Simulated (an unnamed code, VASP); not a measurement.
## InAs: VASP beside the unnamed code

The input POSCAR:

```
InAs
1.0
   -0.1270762060      3.0496978860      3.0496978860
    3.0496978860     -0.1270762060      3.0496978860
    3.0496978860      3.0496978860     -0.1270762060
In As
1 1
Direct
   -0.0032248603     -0.0032248603     -0.0032248603
    0.2532248603      0.2532248603      0.2532248603
```

INCAR.step1

```
PREC = Accurate ; ENCUT = 560
ISMEAR = -1 ; SIGMA = 0.02
LREAL = False ; LASPH = True
NELM = 120 ; NBANDS = 21
GGA = PE ; ALGO = Normal
EDIFF = 1E-5 ; LWAVE = True
LCHARG = False ; GGA_COMPAT = False
```

File INCAR.step2:

```
PREC = Accurate ; ENCUT = 560
EDIFF = 1E-6 ; ISMEAR = -1
SIGMA = 0.02 ; LREAL = False
LASPH = True ; NELM = 120
ALGO = Normal ; ISIF = 2
LWAVE = False ; LCHARG = True
METAGGA = R2SCAN ; LMIXTAU = True
LELF = True ; LVHAR = True
NBANDS = 21 ; ISTART = 1
GGA_COMPAT = False
```

Contents of KPOINTS:

```
Automatic mesh
0
Gamma
  8 8 8
```

Input for the unnamed code:

```yaml
crystal:
  lattice:
    - [-0.127076206, 3.049697886, 3.049697886]
    - [3.049697886, -0.127076206, 3.049697886]
    - [3.049697886, 3.049697886, -0.127076206]
  atoms:
    - { symbol: In, position: [-0.0032248603, -0.0032248603, -0.0032248603] }
    - { symbol: As, position: [0.2532248603, 0.2532248603, 0.2532248603] }
kpoints:
  mp_grid: { grid: [8, 8, 8] }
  band_path:
    path:
      - [0.0, 0.0, 0.0]
      - [-0.5, -0.5, 0.0]
      - [-0.375, -0.375, 0.25]
      - [-0.375, 0.0, 0.375]
      - [0.0, 0.0, 0.5]
      - [-0.5, -0.25, 0.25]
      - [-0.033854, 0.0, 0.033854]
    npoints: 1
hamiltonian:
  xc: r2scan
scf:
  occupations: { method: fermi_dirac, width: 0.02 }
  n_extra_bands: 4
output:
  forces: true
  stress: true
  eigenvalues: true
  write_density: true
  write_potential: true
  elf: true
  volumetric_format: npy
```

Change from the starting cell: epitaxial_111 strain +4.0%.

Alike in both runs: task single point; functional r2SCAN; k mesh 8 × 8 × 8; occupations fermi-dirac, width 0.02 eV; no spin polarisation.

|  | VASP | unnamed code |
| --- | --- | --- |
| version | VASP 6.6.1 | unnamed code |
| potentials or method | VASP PAW PBE potentials, release 64 (In_d, As_d) | plane waves, PAW |
| plane-wave cutoff (eV) | 560 | 500 |
| valence electrons in the cell | 28 | 28 |

```tsv
	VASP	unnamed code	unnamed code less VASP
pressure (GPa)	-2.8	-2.8	+0.02
traceless stress, the component that is largest in VASP (GPa)	1.39	1.39	-0.007
rms of the force components (eV/Å)	0.004	0.005	+0.0003
```

VASP's potentials were made for PBE, not for r2SCAN. Atom by atom the forces differ by 0.000 eV/Å (rms over components).

Cost of the runs:

|  | VASP | unnamed code |
| --- | --- | --- |
| wall time | not given | 6 s |
| run on | 1 core | 2 threads |
| processor | AMD EPYC 9R45 (Zen 5) | AMD EPYC 7R13 (Zen 3) |
| launch command | `mpirun -np 1 vasp_std > vasp.out` | `dft run input.yaml --threads 2 --pin off --max-ram 20275MiB --backend cpu --events-out ev --progress --plain --runs-dir out` |

Each run was timed once on a host shared with other jobs, which can slow it. A run may also have computed things that aren't shown. The unnamed code was a development build. These times show the scale of the cost.
